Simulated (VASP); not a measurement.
# W (Im-3m) in VASP: a series of runs

The runs below take W through single point, relaxation of cell and atoms, with LDA.

All numbers are computed with VASP 6.6.1; they aren't measurements. Logs are shortened: lines on timing, memory, paths and dates and some standing lists are left out, and cuts for length are marked.

### Step 1. The cell of the first run

The structure is cubic, space group Im-3m (No. 229). Conventional cell: a = 3.165 Å, b = 3.165 Å, c = 3.165 Å, α = 90.00°, β = 90.00°, γ = 90.00°. Within 3.6 Å of W (site symmetry m-3m) lie 14 W at 2.74 to 3.16 Å.

### Step 2. Single point, LDA

File INCAR:

```
ALGO = Normal
EDIFF = 1E-6
ENCUT = 500
GGA_COMPAT = False
ISIF = 2
ISMEAR = 0
LASPH = True
LCHARG = False
LREAL = False
LWAVE = False
NBANDS = 13
NELM = 120
PREC = Accurate
SIGMA = 0.1
```

File KPOINTS:

```
k-points
0
Gamma
  8 8 8
```

File POSCAR:

```
W
1.0
   -1.5823450000      1.5823450000      1.5823450000
    1.5823450000     -1.5823450000      1.5823450000
    1.5823450000      1.5823450000     -1.5823450000
W
1
Direct
    0.0000000000      0.0000000000      0.0000000000
```

Potentials or basis: VASP PAW LDA potentials, release 64 (W_sv).

Launch:

```
$ cat potpaw_LDA.64/W_sv/POTCAR > POTCAR
$ mpirun -np 1 vasp_std > vasp.out
```

OUTCAR:

```text
EDIFF = 1E-6
   ENCUT = 500
   ISIF = 2
   ISMEAR = 0
   LASPH = True
   LREAL = False
   NELM = 120
   PREC = Accurate

 ion  position               nearest neighbor table
   1  0.000  0.000  0.000-

  LATTYP: Found a body centered cubic cell.
 ALAT       =     3.1646900000

  Lattice vectors:

 A1 = (  -1.5823450000,   1.5823450000,   1.5823450000)
 A2 = (   1.5823450000,  -1.5823450000,   1.5823450000)
 A3 = (   1.5823450000,   1.5823450000,  -1.5823450000)

Analysis of symmetry for initial positions (statically):
=====================================================================
 Subroutine PRICEL returns:
 Original cell was already a primitive cell.

 Routine SETGRP: Setting up the symmetry group for a
 body centered cubic supercell.

 Subroutine GETGRP returns: Found 48 space group operations
 (whereof 48 operations were pure point group operations)
 out of a pool of 48 trial point group operations.

The static configuration has the point symmetry O_h .

Analysis of symmetry for dynamics (positions and initial velocities):
=====================================================================
 Subroutine PRICEL returns:
 Original cell was already a primitive cell.

 Routine SETGRP: Setting up the symmetry group for a
 body centered cubic supercell.

 Subroutine GETGRP returns: Found 48 space group operations
 (whereof 48 operations were pure point group operations)
 out of a pool of 48 trial point group operations.

The dynamic configuration has the point symmetry O_h .

 Subroutine INISYM returns: Found 48 space group operations
 (whereof 48 operations are pure point group operations),
 and found     1 'primitive' translations

----------------------------------------------------------------------------------------

                                     Primitive cell

  volume of cell :      15.8476

  direct lattice vectors                    reciprocal lattice vectors
    -1.582345000  1.582345000  1.582345000     0.000000000  0.315986716  0.315986716
     1.582345000 -1.582345000  1.582345000     0.315986716  0.000000000  0.315986716
     1.582345000  1.582345000 -1.582345000     0.315986716  0.315986716  0.000000000

  length of vectors
     2.740701935  2.740701935  2.740701935     0.446872699  0.446872699  0.446872699

  position of ions in fractional coordinates (direct lattice)
     0.000000000  0.000000000  0.000000000

  ion indices of the primitive-cell ions
   primitive index   ion index
                 1           1

----------------------------------------------------------------------------------------

 KPOINTS: k-points

Automatic generation of k-mesh.
 Grid dimensions read from file:
 generate k-points for:    8    8    8

 Generating k-lattice:

  Cartesian coordinates                     Fractional coordinates (reciprocal lattice)
     0.000000000  0.039498339  0.039498339     0.125000000  0.000000000  0.000000000
     0.039498339  0.000000000  0.039498339     0.000000000  0.125000000  0.000000000
     0.039498339  0.039498339  0.000000000     0.000000000  0.000000000  0.125000000

  Length of vectors
     0.055859087  0.055859087  0.055859087

  Shift w.r.t. Gamma in fractional coordinates (k-lattice)
     0.000000000  0.000000000  0.000000000

 Subroutine IBZKPT returns following result:
 ===========================================

 Found     29 irreducible k-points:

 Following reciprocal coordinates:
            Coordinates               Weight
  0.000000  0.000000  0.000000      1.000000
  0.125000  0.000000  0.000000     12.000000
  0.250000  0.000000  0.000000     12.000000
  0.375000  0.000000  0.000000     12.000000
  0.500000  0.000000  0.000000      6.000000
  0.125000  0.125000  0.000000     24.000000
[... 16 lines left out ...]
 -0.250000  0.250000  0.250000      6.000000
 -0.375000  0.375000  0.250000     24.000000
 [... further k-points ...]
   k-points           NKPTS =     29   k-points in BZ     NKDIM =     29   number of bands    NBANDS=     13
   number of dos      NEDOS =    301   number of ions     NIONS =      1
   total plane-waves  NPLWV =   8000
   dimension x,y,z NGX =    20 NGY =   20 NGZ =   20
   dimension x,y,z NGXF=    40 NGYF=   40 NGZF=   40
   ions per type =               1
   NGX,Y,Z   is equivalent  to a cutoff of  12.13, 12.13, 12.13 a.u.
   NGXF,Y,Z  is equivalent  to a cutoff of  24.26, 24.26, 24.26 a.u.
 SYSTEM =  unknown system
   PREC   = accura    normal or accurate (medium, high low for compatibility)
   ISTART =      0    job   : 0-new  1-cont  2-samecut
   ICHARG =      2    charge: 1-file 2-atom 10-const
   ISPIN  =      1    spin polarized calculation?
   LNONCOLLINEAR =      F non collinear calculations
   LSORBIT =      F    spin-orbit coupling
   LASPH  =      T    aspherical Exc in radial PAW
   ENCUT  =  500.0 eV  36.75 Ry    6.06 a.u.   5.00  5.00  5.00*2*pi/ulx,y,z
   NELM   =    120;   NELMIN=  2; NELMDL= -5     # of ELM steps
   EDIFF  = 0.1E-05   stopping-criterion for ELM
   LREAL  =      F    real-space projection
   EDIFFG = 0.1E-04   stopping-criterion for IOM
   NSW    =      0    number of steps for IOM
   IBRION =     -1    ionic relax: 0-MD 1-quasi-New 2-CG
   NFREE  =      0    steps in history (QN), initial steepest desc. (CG)
   ISIF   =      2    stress and relaxation
   ISYM   =      2    0-nonsym 1-usesym 2-fastsym
   POTIM  = 0.5000    time-step for ionic-motion
   TEBEG  =    0.0;   TEEND  =   0.0 temperature during run
   PSTRESS=    0.0 pullay stress
   NELECT =      14.0000    total number of electrons
   NUPDOWN=      -1.0000    fix difference up-down
   EMIN   =  10.00;   EMAX   =-10.00  energy-range for DOS
   EFERMI =   0.00;   METHOD = LEGACY
   ISMEAR =     0;   SIGMA  =   0.10  broadening in eV -4-tet -1-fermi 0-gaus
   EFERMI_NEDOS =   21; number of points for ismear=-14 and -15
   IALGO  =     38    algorithm
   IMIX   =      4    mixing-type and parameters
     AMIX     =   0.40;   BMIX     =  1.00
     AMIX_MAG =   1.60;   BMIX_MAG =  1.00
  volume/ion in A,a.u.               =      15.85       106.94
  Fermi-wavevector in a.u.,A,eV,Ry     =   1.570832  2.968442 33.572544  2.467512
  Thomas-Fermi vector in A             =   2.672506
   LORBIT       =      0    0 simple, 1 ext, 2 COOP (PROOUT), +10 PAW based schemes
   GGA     = CA    functional components
   LHFCALC =     F    Hartree Fock is set to
   AEXX    =    0.0000 exact exchange contribution
   IVDW    =     0    specifies the selected vdW correction
   LEPSILON=     F    determine dielectric tensor
   LRPA    =     F    only Hartree local field effects (RPA)
 non-spin polarized calculation
 Gauss-broadening in eV      SIGMA  =   0.10
  energy-cutoff  :      500.00
  volume of cell :       15.85
 maximum number of plane-waves:       420
   NGX =  9   NGY =  9   NGZ =  9

 number of electron      14.0000004 magnetization

 Free energy of the ion-electron system (eV)
  ---------------------------------------------------
  ext. energy  EPLUGINS =         0.00000000
  ---------------------------------------------------
  free energy    TOTEN  =       -14.09592633 eV

  energy without entropy =      -14.09592391  energy(sigma->0) =      -14.09592512

 E-fermi :  11.0750     XC(G=0): -13.8318

 val. band max:       10.7869606292   @ k =  -0.3750   0.3750   0.2500
 cond. band min:      11.3527370354   @ k =  -0.2500   0.2500   0.1250
 fundamental gap:      0.5657764062
 Fermi energy:        11.0750325145

 k-point     1 :       0.0000    0.0000    0.0000
  band No.  band energies     occupation
      1     -62.4310      2.00000
      2     -26.2382      2.00000
      3     -26.2382      2.00000
      4     -26.2382      2.00000
      5       1.7746      2.00000
      6      10.0601      2.00000
      7      10.0601      2.00000
      8      10.0601      2.00000
      9      13.5025      0.00000
     10      13.5025      0.00000
     11      25.8988      0.00000
     12      25.8988      0.00000
     13      25.8988      0.00000

 k-point     2 :       0.1250    0.0000    0.0000
  band No.  band energies     occupation
      1     -62.4109      2.00000
      2     -26.4442      2.00000
      3     -26.3027      2.00000
      4     -26.2392      2.00000
      5       2.5078      2.00000
      6       9.6356      2.00000
      7       9.9191      2.00000
      8      10.7851      1.99996
      9      12.9689      0.00000
     10      13.5199      0.00000
     11      26.4407      0.00000
     12      27.1491      0.00000
     13      27.4939      0.00000

 k-point     3 :       0.2500    0.0000    0.0000
  band No.  band energies     occupation
      1     -62.3620      2.00000
      2     -26.9203      2.00000
      3     -26.4556      2.00000
      4     -26.2419      2.00000
      5       4.1867      2.00000
      6       8.7542      2.00000
      7       9.4721      2.00000
      8      12.8308      0.00000
      9      12.8925      0.00000
     10      13.6940      0.00000
     11      26.1422      0.00000
     12      27.9178      0.00000
     13      30.4609      0.00000

 k-point     4 :       0.3750    0.0000    0.0000
  band No.  band energies     occupation
      1     -62.3129      2.00000
      2     -27.3698      2.00000
      3     -26.6044      2.00000
      4     -26.2447      2.00000
      5       5.0792      2.00000
      6       8.0127      2.00000
      7      10.5050      2.00000
      8      13.4357      0.00000
      9      14.0985      0.00000
     10      15.6761      0.00000
     11      23.9539      0.00000
     12      24.3763      0.00000
     13      30.8512      0.00000

 k-point     5 :       0.5000    0.0000    0.0000
  band No.  band energies     occupation
      1     -62.2924      2.00000
      2     -27.5491      2.00000
      3     -26.6650      2.00000
      4     -26.2459      2.00000
      5       5.0623      2.00000
      6       7.7354      2.00000
      7      12.1561      0.00000
      8      13.4076      0.00000
      9      14.3657      0.00000
     10      17.4540      0.00000
     11      22.4056      0.00000
     12      22.8859      0.00000
     13      28.1807      0.00000

 k-point     6 :       0.1250    0.1250    0.0000
  band No.  band energies     occupation
      1     -62.3764      2.00000
      2     -26.7710      2.00000
      3     -26.3790      2.00000
      4     -26.2876      2.00000
      5       3.7798      2.00000
      6       9.1779      2.00000
      7       9.2497      2.00000
      8      12.3318      0.00000
      9      12.4818      0.00000
     10      13.8532      0.00000
     11      27.3979      0.00000
     12      27.7444      0.00000
     13      29.0968      0.00000

 k-point     7 :       0.2500    0.1250   -0.0000
  band No.  band energies     occupation
      1     -62.3273      2.00000
      2     -27.1796      2.00000
      3     -26.5649      2.00000
      4     -26.3090      2.00000
      5       5.3459      2.00000
      6       8.3721      2.00000
      7       9.1254      2.00000
      8      12.7629      0.00000
      9      14.2167      0.00000
     10      15.0518      0.00000
     11      25.0283      0.00000
     12      26.7445      0.00000
     13      30.6401      0.00000
[... 193 lines left out ...]
 k-point    20 :      -0.3750    0.5000    0.1250
  band No.  band energies     occupation
      1     -62.2669      2.00000
      2     -27.3592      2.00000
      3     -26.8953      2.00000
      4     -26.4820      2.00000
      5       6.6131      2.00000
      6       8.2688      2.00000
      7       9.1867      2.00000
      8      12.3088      0.00000
      9      15.1337      0.00000
     10      18.5830      0.00000
     11      22.1570      0.00000
     12      26.1130      0.00000
     13      28.5283      0.00000

 k-point    21 :      -0.3750   -0.3750    0.1250
  band No.  band energies     occupation
      1     -62.2543      2.00000
      2     -27.1920      2.00000
      3     -27.1920      2.00000
      4     -26.4955      2.00000
      5       7.8613      2.00000
      6       7.8613      2.00000
      7       7.9734      2.00000
      8      14.1451      0.00000
      9      14.1451      0.00000
     10      20.1880      0.00000
     11      22.7229      0.00000
     12      22.7229      0.00000
     13      31.8643      0.00000

 k-point    22 :       0.2500    0.2500    0.2500
  band No.  band energies     occupation
      1     -62.2832      2.00000
      2     -26.9016      2.00000
      3     -26.9016      2.00000
      4     -26.9016      2.00000
      5       8.3960      2.00000
      6       8.3960      2.00000
      7       8.3960      2.00000
      8      14.5288      0.00000
      9      14.5288      0.00000
     10      17.9389      0.00000
     11      23.6550      0.00000
     12      23.6550      0.00000
     13      23.6550      0.00000

 k-point    23 :      -0.2500    0.2500    0.2500
  band No.  band energies     occupation
      1     -62.3019      2.00000
      2     -26.9443      2.00000
      3     -26.6903      2.00000
      4     -26.6903      2.00000
      5       6.1935      2.00000
      6       8.4727      2.00000
      7      10.7833      1.99996
      8      10.7833      1.99996
      9      12.6514      0.00000
     10      14.7568      0.00000
     11      25.8802      0.00000
     12      30.9139      0.00000
     13      30.9139      0.00000

 k-point    24 :      -0.3750    0.3750    0.2500
  band No.  band energies     occupation
      1     -62.2590      2.00000
      2     -27.2180      2.00000
      3     -26.8507      2.00000
      4     -26.7287      2.00000
      5       6.8004      2.00000
      6       7.4950      2.00000
      7      10.7870      1.99995
      8      11.5825      0.00000
      9      15.0300      0.00000
     10      15.7213      0.00000
     11      25.0752      0.00000
     12      27.6014      0.00000
     13      28.7288      0.00000

 [... further k-points ...]
[... 5 lines left out ...]
  --------------------------------------------------------------------------------------
  -------------------------------------------------------------------------------------
  Total       -0.6454995     -0.6454995     -0.6454995      0.0000000      0.0000000     -0.0000000
  in kB      -65.2593870    -65.2593870    -65.2593870      0.0000000      0.0000000     -0.0000000
  external PRESSURE =     -65.2593870 kB  Pullay stress =       0.0000000 kB

 VOLUME and BASIS-vectors are now :
 -----------------------------------------------------------------------------
  energy-cutoff  :      500.00
  volume of cell :       15.85
      direct lattice vectors                 reciprocal lattice vectors
    -1.582345000  1.582345000  1.582345000     0.000000000  0.315986716  0.315986716
     1.582345000 -1.582345000  1.582345000     0.315986716  0.000000000  0.315986716
     1.582345000  1.582345000 -1.582345000     0.315986716  0.315986716  0.000000000

 POSITION                                       TOTAL-FORCE (eV/Angst)
 -----------------------------------------------------------------------------------
      0.00000      0.00000      0.00000         0.000000      0.000000     -0.000000
 -----------------------------------------------------------------------------------
    total drift:                                0.000000      0.000000      0.000000

  FREE ENERGIE OF THE ION-ELECTRON SYSTEM (eV)
  ---------------------------------------------------
  free  energy   TOTEN  =       -14.0959263278 eV

  energy  without entropy=      -14.0959239082  energy(sigma->0) =      -14.09592512
```

Run time: 5.6 s. Hardware: 1 thread of Intel Xeon 8481C, shared host; peak memory 0.12 GiB.

Results:

- Free energy: -14.0959 eV
- Pressure: -6.5 GPa
- Band gap on the k mesh: zero (bands 7 and 8 overlap by 6.41 eV)

Levels at points of the mesh, in eV from the Fermi level:
| k point | band 5 | band 6 | band 7 | band 8 | band 9 | band 10 |
| --- | --- | --- | --- | --- | --- | --- |
| (0.00, 0.00, 0.00) | -9.30 | -1.01 | -1.01 | -1.01 | 2.43 | 2.43 |
| (0.50, 0.00, 0.00) | -6.01 | -3.34 | 1.08 | 2.33 | 3.29 | 6.38 |
| (0.50, 0.50, 0.50) | -5.61 | -5.61 | 5.39 | 5.39 | 5.39 | 8.60 |

Caveat: the cell stands under tension; spin-orbit coupling is left out, which moves the levels of the heavy elements.

### Step 3. Relaxation of cell and atoms, LDA

File INCAR:

```
SYSTEM = W
  PREC = Accurate
  ENCUT = 500
  EDIFF = 1E-7
  ISMEAR = 0
  SIGMA = 0.1
  LREAL = .FALSE.
  LASPH = .TRUE.
  NELM = 120
  ALGO = Normal
  ISIF = 3
  LWAVE = .FALSE.
  LCHARG = .FALSE.
  GGA = CA
  IBRION = 2
  NSW = 100
  EDIFFG = -0.05
  GGA_COMPAT = .FALSE.
  NELMIN = 4
```

File KPOINTS:

```
Automatic mesh
0
G
  8 8 8
  0 0 0
```

POSCAR is that of step 2.

Potentials or basis: VASP PAW LDA potentials, release 64 (W_sv).

Launch:

```
$ cat potpaw_LDA.64/W_sv/POTCAR > POTCAR
$ mpirun -np 1 vasp_std > vasp.out
```

Run time: 6.8 s. Hardware: 1 thread of Intel Xeon 8481C, shared host; peak memory 0.13 GiB.

The run converged. Its results:

```
Free energy                           : -14.1024 eV
Relaxed volume                        : 15.54 Å³/atom
Relaxed cell                          : a = 2.723 Å, b = 2.723 Å, c = 2.723 Å, α = 109.47°, β = 109.47°, γ = 109.47°
Space group after relaxing (to 0.1 Å) : Im-3m (No. 229)
Energy gained by relaxing             : 6.5 meV/atom
Ionic steps                           : 3
Pressure after relaxing               : -0.2 GPa
Band gap on the k mesh                : zero (bands 7 and 8 overlap by 6.58 eV)
```

Step by step:
| step | energy change (eV) | largest force (eV/Å) | pressure (GPa) | volume (Å³) |
| --- | --- | --- | --- | --- |
| 1 | 0.0000 | 0.0000 | -6.53 | 15.85 |
| 2 | 0.0921 | 0.0000 | 30.09 | 14.41 |
| 3 | -0.0065 | 0.0000 | -0.24 | 15.54 |

Final structure:
```xyz
1
Lattice="-1.5722 1.5722 1.5722 1.5722 -1.5722 1.5722 1.5722 1.5722 -1.5722" Properties=species:S:1:pos:R:3 pbc="T T T"
W     0.0000    0.0000    0.0000
```

Levels at points of the mesh, in eV from the Fermi level:
```
           k point  band 3  band 4  band 5  band 6  band 7  band 8  band 9  band 10  band 11
(0.00, 0.00, 0.00)  -37.25  -37.25   -9.39   -1.04   -1.04   -1.04    2.49     2.49    14.88
(0.50, 0.00, 0.00)  -37.70  -37.26   -6.13   -3.42    1.17    2.40    3.39     6.57    11.66
(0.50, 0.50, 0.50)  -38.22  -38.22   -5.75   -5.75    5.54    5.54    5.54     8.77     8.77
```

Caveat: spin-orbit coupling is left out, which moves the levels of the heavy elements. LDA usually gives volumes a few per cent too small.

### Step 4. Single point, LDA (16.34 Å³/atom)

This run uses another cell than the first one, of 16.34 Å³/atom.

File INCAR:

```
ALGO = Normal
EDIFF = 1E-6
ENCUT = 500
GGA_COMPAT = F
ISIF = 2
ISMEAR = 0
LASPH = T
LCHARG = T
LELF = T
LREAL = F
LVHAR = T
LWAVE = F
NBANDS = 13
NELM = 120
PREC = Accurate
SIGMA = 0.1
```

File KPOINTS:

```
k-points
0
Gamma
  18 18 18
```

File POSCAR:

```
W
1.0
   -1.5986927600      1.5986927600      1.5986927600
    1.5986927600     -1.5986927600      1.5986927600
    1.5986927600      1.5986927600     -1.5986927600
W
1
Direct
    0.0000000000      0.0000000000      0.0000000000
```

Launch:

```
$ cat potpaw_LDA.64/W_sv/POTCAR > POTCAR
$ mpirun -np 1 vasp_std > vasp.out
```

Run time: 26 s. Hardware: 1 thread of Intel Xeon 8481C, shared host; peak memory 0.15 GiB.

It converged, with:

```yaml
Free_energy: -14.0585 eV
Pressure: -15.9 GPa
Band_gap_on_the_k_mesh: zero (bands 7 and 8 overlap by 6.14 eV)
```

Levels at points of the mesh, in eV from the Fermi level:
| k point | band 4 | band 5 | band 6 | band 7 | band 8 | band 9 | band 10 | band 11 |
| --- | --- | --- | --- | --- | --- | --- | --- | --- |
| (0.00, 0.00, 0.00) | -37.63 | -9.37 | -1.20 | -1.20 | -1.20 | 2.12 | 2.12 | 14.52 |
| (0.50, 0.00, 0.00) | -37.63 | -6.05 | -3.43 | 0.74 | 2.01 | 2.93 | 5.87 | 10.60 |
| (0.50, 0.50, 0.50) | -38.46 | -5.60 | -5.60 | 4.94 | 4.94 | 4.94 | 8.12 | 8.12 |

Caveat: the cell stands under tension; spin-orbit coupling is left out, which moves the levels of the heavy elements.

### Step 5. Overview

| task | cell | k mesh | gap on the mesh (eV) | pressure (GPa) |
| --- | --- | --- | --- | --- |
| single point | a = 2.741 Å, angles 109.5°, 1 atom | 8 × 8 × 8 | none | -6.5 |
| relaxation of cell and atoms | relaxed from a = 2.741 Å, angles 109.5°, 1 atom | 8 × 8 × 8 | none | -0.2 |
| single point | a = 2.769 Å, angles 109.5°, 1 atom | 18 × 18 × 18 | none | -15.9 |

Alike in all rows: level LDA; potentials or basis VASP PAW LDA potentials, release 64 (W_sv); no spin polarisation; cutoff (eV) 500; smearing gaussian 0.1 eV.

Caveats: spin-orbit coupling is left out, which moves the levels of the heavy elements; the cell stands under tension (at least some runs).

Total energies depend on the potentials used, so only differences within one code and one set of settings carry meaning.

The gap in the log of VASP goes by the Fermi energy; the results here count the filled bands.